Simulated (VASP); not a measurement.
# SrVO3 (Pm-3m) in VASP: single point with PBE

Aim: the single point of SrVO3 with PBE.

All numbers are computed with VASP 6.6.1; they aren't measurements. Logs are shortened: lines on timing, memory, paths and dates and some standing lists are left out, and cuts for length are marked.

## (1) The cell of the first run

It takes space group Pm-3m (No. 221, cubic). Conventional cell: a = 3.877 Å, b = 3.877 Å, c = 3.877 Å, α = 90.00°, β = 90.00°, γ = 90.00°. Within 3.6 Å of Sr (site symmetry m-3m) lie 12 O at 2.74 Å and 8 V at 3.36 Å. V (site symmetry m-3m) has 6 O at 1.94 Å within 2.6 Å. O (site symmetry 4/mmm) has 2 V at 1.94 Å within 2.6 Å.

## (2) Single point, PBE

INCAR reads:

```
PREC = Accurate
ENCUT = 600
EDIFF = 1E-6
ISMEAR = -1
SIGMA = 0.1
LREAL = False
LASPH = True
NELM = 120
ALGO = Normal
ISIF = 2
LWAVE = False
LCHARG = True
GGA = PE
LELF = True
LVHAR = True
NBANDS = 28
GGA_COMPAT = False
```

KPOINTS reads:

```
Automatic mesh
0
Gamma
  9 9 9
```

POSCAR reads:

```
SrVO3
1.0
    3.8769090000      0.0000000000      0.0000000000
    0.0000000000      3.8769090000      0.0000000000
    0.0000000000      0.0000000000      3.8769090000
Sr V O
1 1 3
Direct
    0.5000000000      0.5000000000      0.5000000000
    0.0000000000      0.0000000000      0.0000000000
    0.5000000000      0.0000000000      0.0000000000
    0.0000000000      0.5000000000      0.0000000000
    0.0000000000      0.0000000000      0.5000000000
```

Potentials or basis: VASP PAW PBE potentials, release 64 (Sr_sv, V_sv, O).

Command:

```sh
> cat potpaw_PBE.64/Sr_sv/POTCAR potpaw_PBE.64/V_sv/POTCAR potpaw_PBE.64/O/POTCAR > POTCAR
> mpirun -np 1 vasp_std > vasp.out
```

OUTCAR:

```text
PREC = Accurate
   ENCUT = 600
   EDIFF = 1E-6
   ISMEAR = -1
   LREAL = False
   LASPH = True
   NELM = 120
   ISIF = 2
   GGA = PE

 ion  position               nearest neighbor table
   1  0.500  0.500  0.500-   3 2.74   4 2.74   5 2.74   3 2.74   4 2.74   3 2.74   5 2.74   3 2.74
                             4 2.74   5 2.74   4 2.74   5 2.74   2 3.36   2 3.36   2 3.36   2 3.36
   2  0.000  0.000  0.000-   3 1.94   4 1.94   5 1.94   5 1.94   4 1.94   3 1.94   1 3.36   1 3.36
                             1 3.36   1 3.36   1 3.36   1 3.36   1 3.36   1 3.36
   3  0.500  0.000  0.000-   2 1.94   2 1.94   1 2.74   1 2.74   1 2.74   1 2.74
   4  0.000  0.500  0.000-   2 1.94   2 1.94   1 2.74   1 2.74   1 2.74   1 2.74
   5  0.000  0.000  0.500-   2 1.94   2 1.94   1 2.74   1 2.74   1 2.74   1 2.74

  LATTYP: Found a simple cubic cell.
 ALAT       =     3.8769090000

  Lattice vectors:

 A1 = (   3.8769090000,   0.0000000000,   0.0000000000)
 A2 = (   0.0000000000,   3.8769090000,   0.0000000000)
 A3 = (   0.0000000000,   0.0000000000,   3.8769090000)

Analysis of symmetry for initial positions (statically):
=====================================================================
 Subroutine PRICEL returns:
 Original cell was already a primitive cell.

 Routine SETGRP: Setting up the symmetry group for a
 simple cubic supercell.

 Subroutine GETGRP returns: Found 48 space group operations
 (whereof 48 operations were pure point group operations)
 out of a pool of 48 trial point group operations.

The static configuration has the point symmetry O_h .

Analysis of symmetry for dynamics (positions and initial velocities):
=====================================================================
 Subroutine PRICEL returns:
 Original cell was already a primitive cell.

 Routine SETGRP: Setting up the symmetry group for a
 simple cubic supercell.

 Subroutine GETGRP returns: Found 48 space group operations
 (whereof 48 operations were pure point group operations)
 out of a pool of 48 trial point group operations.

The dynamic configuration has the point symmetry O_h .

 Subroutine INISYM returns: Found 48 space group operations
 (whereof 48 operations are pure point group operations),
 and found     1 'primitive' translations

----------------------------------------------------------------------------------------

                                     Primitive cell

  volume of cell :      58.2716

  direct lattice vectors                    reciprocal lattice vectors
     3.876909000  0.000000000  0.000000000     0.257937444  0.000000000  0.000000000
     0.000000000  3.876909000  0.000000000     0.000000000  0.257937444  0.000000000
     0.000000000  0.000000000  3.876909000     0.000000000  0.000000000  0.257937444

  length of vectors
     3.876909000  3.876909000  3.876909000     0.257937444  0.257937444  0.257937444

  position of ions in fractional coordinates (direct lattice)
     0.500000000  0.500000000  0.500000000
     0.000000000  0.000000000  0.000000000
     0.500000000  0.000000000  0.000000000
     0.000000000  0.500000000  0.000000000
     0.000000000  0.000000000  0.500000000

  ion indices of the primitive-cell ions
   primitive index   ion index
                 1           1
                 2           2
                 3           3
                 4           4
                 5           5

----------------------------------------------------------------------------------------

 KPOINTS: Automatic mesh

Automatic generation of k-mesh.
 Grid dimensions read from file:
 generate k-points for:    9    9    9

 Generating k-lattice:

  Cartesian coordinates                     Fractional coordinates (reciprocal lattice)
     0.028659716  0.000000000  0.000000000     0.111111111  0.000000000  0.000000000
     0.000000000  0.028659716  0.000000000     0.000000000  0.111111111  0.000000000
     0.000000000  0.000000000  0.028659716     0.000000000  0.000000000  0.111111111

  Length of vectors
     0.028659716  0.028659716  0.028659716

  Shift w.r.t. Gamma in fractional coordinates (k-lattice)
     0.000000000  0.000000000  0.000000000

 Subroutine IBZKPT returns following result:
 ===========================================

 Found     35 irreducible k-points:

 Following reciprocal coordinates:
            Coordinates               Weight
  0.000000  0.000000  0.000000      1.000000
  0.111111  0.000000  0.000000      6.000000
  0.222222  0.000000  0.000000      6.000000
  0.333333  0.000000  0.000000      6.000000
  0.444444  0.000000  0.000000      6.000000
  0.111111  0.111111  0.000000     12.000000
[... 16 lines left out ...]
  0.333333  0.333333  0.111111     24.000000
  0.444444  0.333333  0.111111     48.000000
 [... further k-points ...]
   k-points           NKPTS =     35   k-points in BZ     NKDIM =     35   number of bands    NBANDS=     28
   number of dos      NEDOS =    301   number of ions     NIONS =      5
   total plane-waves  NPLWV =  32768
   dimension x,y,z NGX =    32 NGY =   32 NGZ =   32
   dimension x,y,z NGXF=    64 NGYF=   64 NGZF=   64
   ions per type =               1   1   3
   NGX,Y,Z   is equivalent  to a cutoff of  13.72, 13.72, 13.72 a.u.
   NGXF,Y,Z  is equivalent  to a cutoff of  27.44, 27.44, 27.44 a.u.
 SYSTEM =  unknown system
   PREC   = accura    normal or accurate (medium, high low for compatibility)
   ISTART =      0    job   : 0-new  1-cont  2-samecut
   ICHARG =      2    charge: 1-file 2-atom 10-const
   ISPIN  =      1    spin polarized calculation?
   LNONCOLLINEAR =      F non collinear calculations
   LSORBIT =      F    spin-orbit coupling
   LASPH  =      T    aspherical Exc in radial PAW
   ENCUT  =  600.0 eV  44.10 Ry    6.64 a.u.   7.74  7.74  7.74*2*pi/ulx,y,z
   NELM   =    120;   NELMIN=  2; NELMDL= -5     # of ELM steps
   EDIFF  = 0.1E-05   stopping-criterion for ELM
   LREAL  =      F    real-space projection
   EDIFFG = 0.1E-04   stopping-criterion for IOM
   NSW    =      0    number of steps for IOM
   IBRION =     -1    ionic relax: 0-MD 1-quasi-New 2-CG
   NFREE  =      0    steps in history (QN), initial steepest desc. (CG)
   ISIF   =      2    stress and relaxation
   ISYM   =      2    0-nonsym 1-usesym 2-fastsym
   POTIM  = 0.5000    time-step for ionic-motion
   TEBEG  =    0.0;   TEEND  =   0.0 temperature during run
   PSTRESS=    0.0 pullay stress
   NELECT =      41.0000    total number of electrons
   NUPDOWN=      -1.0000    fix difference up-down
   EMIN   =  10.00;   EMAX   =-10.00  energy-range for DOS
   EFERMI =   0.00;   METHOD = LEGACY
   ISMEAR =    -1;   SIGMA  =   0.10  broadening in eV -4-tet -1-fermi 0-gaus
   EFERMI_NEDOS =   21; number of points for ismear=-14 and -15
   IALGO  =     38    algorithm
   IMIX   =      4    mixing-type and parameters
     AMIX     =   0.40;   BMIX     =  1.00
     AMIX_MAG =   1.60;   BMIX_MAG =  1.00
  volume/ion in A,a.u.               =      11.65        78.65
  Fermi-wavevector in a.u.,A,eV,Ry     =   1.456075  2.751583 28.846465  2.120155
  Thomas-Fermi vector in A             =   2.573036
   LORBIT       =      0    0 simple, 1 ext, 2 COOP (PROOUT), +10 PAW based schemes
   GGA     = PE    functional components
   LHFCALC =     F    Hartree Fock is set to
   AEXX    =    0.0000 exact exchange contribution
   IVDW    =     0    specifies the selected vdW correction
   LEPSILON=     F    determine dielectric tensor
   LRPA    =     F    only Hartree local field effects (RPA)
 non-spin polarized calculation
  energy-cutoff  :      600.00
  volume of cell :       58.27
 maximum number of plane-waves:      1963
 NGX is ok and might be reduce to    32

 number of electron      40.9999988 magnetization

 Free energy of the ion-electron system (eV)
  ---------------------------------------------------
  ext. energy  EPLUGINS =         0.00000000
  ---------------------------------------------------
  free energy    TOTEN  =       -39.30957038 eV

  energy without entropy =      -39.24329670  energy(sigma->0) =      -39.27643354

 E-fermi :   6.0040     XC(G=0): -11.4222

 val. band max:        6.0015955163   @ k =   0.2222   0.1111   0.0000
 cond. band min:       6.0073508764   @ k =   0.3333   0.2222   0.0000
 fundamental gap:      0.0057553601
 Fermi energy:         6.0040277210

 k-point     1 :       0.0000    0.0000    0.0000
  band No.  band energies     occupation
      1     -59.8753      2.00000
      2     -33.6964      2.00000
      3     -33.6964      2.00000
      4     -33.6964      2.00000
      5     -28.5815      2.00000
      6     -13.5909      2.00000
[... 20 lines left out ...]
     27       9.6019      0.00000
     28      10.5485      0.00000

 k-point     2 :       0.1111    0.0000    0.0000
  band No.  band energies     occupation
      1     -59.8752      2.00000
      2     -33.7001      2.00000
      3     -33.6962      2.00000
      4     -33.6962      2.00000
      5     -28.5783      2.00000
      6     -13.5914      2.00000
[... 20 lines left out ...]
     27       9.8248      0.00000
     28      10.8415      0.00000

 k-point     3 :       0.2222    0.0000    0.0000
  band No.  band energies     occupation
      1     -59.8750      2.00000
      2     -33.7093      2.00000
      3     -33.6958      2.00000
      4     -33.6958      2.00000
      5     -28.5701      2.00000
      6     -13.6190      2.00000
[... 20 lines left out ...]
     27      10.3846      0.00000
     28      11.6494      0.00000

 k-point     4 :       0.3333    0.0000    0.0000
  band No.  band energies     occupation
      1     -59.8748      2.00000
      2     -33.7198      2.00000
      3     -33.6953      2.00000
      4     -33.6953      2.00000
      5     -28.5607      2.00000
      6     -13.6873      2.00000
[... 578 lines left out ...]
     27      12.2357      0.00000
     28      12.7831      0.00000

 k-point    23 :       0.3333    0.3333    0.1111
  band No.  band energies     occupation
      1     -59.8743      2.00000
      2     -33.7182      2.00000
      3     -33.7179      2.00000
      4     -33.6979      2.00000
      5     -28.5418      2.00000
      6     -13.2794      2.00000
[... 20 lines left out ...]
     27      12.4398      0.00000
     28      12.5219      0.00000

 k-point    24 :       0.4444    0.3333    0.1111
  band No.  band energies     occupation
      1     -59.8741      2.00000
      2     -33.7247      2.00000
      3     -33.7176      2.00000
      4     -33.6975      2.00000
      5     -28.5369      2.00000
      6     -13.1857      2.00000
[... 20 lines left out ...]
     27      12.4250      0.00000
     28      12.8568      0.00000

 [... further k-points ...]
[... 5 lines left out ...]
  --------------------------------------------------------------------------------------
  -------------------------------------------------------------------------------------
  Total       -0.6652046     -0.6652046     -0.6652046     -0.0000000      0.0000000     -0.0000000
  in kB      -18.2898030    -18.2898030    -18.2898030     -0.0000000      0.0000000     -0.0000000
  external PRESSURE =     -18.2898030 kB  Pullay stress =       0.0000000 kB

 VOLUME and BASIS-vectors are now :
 -----------------------------------------------------------------------------
  energy-cutoff  :      600.00
  volume of cell :       58.27
      direct lattice vectors                 reciprocal lattice vectors
     3.876909000  0.000000000  0.000000000     0.257937444  0.000000000  0.000000000
     0.000000000  3.876909000  0.000000000     0.000000000  0.257937444  0.000000000
     0.000000000  0.000000000  3.876909000     0.000000000  0.000000000  0.257937444

 POSITION                                       TOTAL-FORCE (eV/Angst)
 -----------------------------------------------------------------------------------
      1.93845      1.93845      1.93845         0.000000      0.000000      0.000000
      0.00000      0.00000      0.00000         0.000000      0.000000      0.000000
      1.93845      0.00000      0.00000         0.000000      0.000000      0.000000
      0.00000      1.93845      0.00000         0.000000      0.000000      0.000000
      0.00000      0.00000      1.93845         0.000000      0.000000      0.000000
 -----------------------------------------------------------------------------------
    total drift:                                0.000000      0.000000     -0.000000

  FREE ENERGIE OF THE ION-ELECTRON SYSTEM (eV)
  ---------------------------------------------------
  free  energy   TOTEN  =       -39.3095703820 eV

  energy  without entropy=      -39.2432967029  energy(sigma->0) =      -39.27643354
```

Wall time 1.7 min (1 thread of Intel Xeon 8259CL, shared host); peak memory 0.22 GiB.

Results:

```
Free energy            : -39.3096 eV
Pressure               : -1.8 GPa
Band gap on the k mesh : zero (an odd number of electrons rules out a gap without spin polarisation)
```

Caveat: an odd number of electrons without spin polarisation forces a metal; a magnetic or distorted state may lie lower; the run has no spin polarisation; semilocal functionals often make such compounds metallic where correlation or magnetic order opens a gap, which also shifts bond lengths. With open d or f shells a metallic result of PBE can be an artefact of self-interaction; +U or a hybrid may open a gap.
